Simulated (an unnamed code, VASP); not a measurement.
Two plane-wave programs on NaRu3W4

File INCAR:

```
SYSTEM = NaRu3W4
ALGO = Fast
EDIFF = 1E-6
EDIFFG = -0.01
ENCUT = 600
GGA = PE
IBRION = 2
ISIF = 3
ISMEAR = 0
LASPH = .TRUE.
LCHARG = .FALSE.
LREAL = .FALSE.
LWAVE = .FALSE.
NELM = 100
NSW = 100
PREC = Accurate
SIGMA = 0.1
```

The input KPOINTS:

```
k-points
0
G
  8 8 8
  0 0 0
```

POSCAR

```
NaRu3W4
1.0
   -3.1327682406      3.1327682406      3.1327682406
    3.1327682406     -3.1327682406      3.1327682406
    3.1327682406      3.1327682406     -3.1327682406
Na Ru W
1 3 4
Direct
    0.0000000000      0.0000000000      0.0000000000
    0.0000000000      0.5000000000      0.5000000000
    0.5000000000      0.0000000000      0.5000000000
    0.5000000000      0.5000000000      0.0000000000
    0.5000000000      0.5000000000      0.5000000000
    0.0000000000      0.0000000000      0.5000000000
    0.0000000000      0.5000000000      0.0000000000
    0.5000000000      0.0000000000      0.0000000000
```

Input for the unnamed code:

```yaml
crystal:
  lattice:
    - [-3.1327682406, 3.1327682406, 3.1327682406]
    - [3.1327682406, -3.1327682406, 3.1327682406]
    - [3.1327682406, 3.1327682406, -3.1327682406]
  atoms:
    - { symbol: Na, position: [0.0, 0.0, 0.0] }
    - { symbol: Ru, position: [0.0, 0.5, 0.5] }
    - { symbol: Ru, position: [0.5, 0.0, 0.5] }
    - { symbol: Ru, position: [0.5, 0.5, 0.0] }
    - { symbol: W, position: [0.5, 0.5, 0.5] }
    - { symbol: W, position: [0.0, 0.0, 0.5] }
    - { symbol: W, position: [0.0, 0.5, 0.0] }
    - { symbol: W, position: [0.5, 0.0, 0.0] }
basis:
  ecutwfc: 420
kpoints:
  mp_grid: { grid: [8, 8, 8] }
hamiltonian:
  xc: pbe
scf:
  occupations: { method: gaussian, width: 0.1 }
output:
  forces: true
  stress: true
  eigenvalues: true
  write_density: true
  write_potential: true
  elf: true
  volumetric_format: npy
relax:
  adjacent_minimum: "off"
  f_tol: 0.01
  max_steps: 80
  cell: { stress_tol: 0.05 }
```

Alike in both runs: task relaxation of cell and atoms; functional PBE; k mesh 8 × 8 × 8; occupations gaussian, width 0.1 eV; no spin polarisation.

|  | VASP | unnamed code |
| --- | --- | --- |
| version | VASP 6.6.1 | unnamed code |
| potentials or method | VASP PAW PBE potentials, release 64 (Na_pv, Ru_pv, W_sv) | scalar-relativistic, plane waves, PAW |
| plane-wave cutoff (eV) | 600 | 420 |
| valence electrons in the cell | 105 | 113 |

The unnamed code gave:

* gap on the k mesh at the Fermi level, each at its own relaxed structure (eV): none
* relaxed volume (Å³/atom): 15.38
* relaxed length of the cell vector where the two differ most in proportion (Å): 5.427

Question: Which values does VASP return?

Answer: gap on the k mesh at the Fermi level, each at its own relaxed structure (eV): none; relaxed volume (Å³/atom): 15.40; relaxed length of the cell vector where the two differ most in proportion (Å): 5.429.

A gap of «none» marks a metal or a gap that the smearing closes. VASP's potentials hold 105 valence electrons a cell and the unnamed code's 113, so a difference there can come from the potentials and not from the codes.

Spin-orbit coupling is off throughout.

Cost of the runs:

|  | unnamed code | VASP |
| --- | --- | --- |
| wall time | 113 s | not given |
| run on | 1 thread | 1 core |
| processor | Arm Neoverse N1 | AMD EPYC 9R45 (Zen 5) |
| launch command | `dft run input.yaml --threads 1 --pin off --max-ram 2560MiB --backend cpu --events-out ev --progress --plain --runs-dir out` | `mpirun -np 1 vasp_std > vasp.out` |

Each time is that of a single run on a shared host, so it is rough. The unnamed code's time covers its whole relaxation, of 4 steps. The unnamed code was a development build. These times show the scale of the cost.
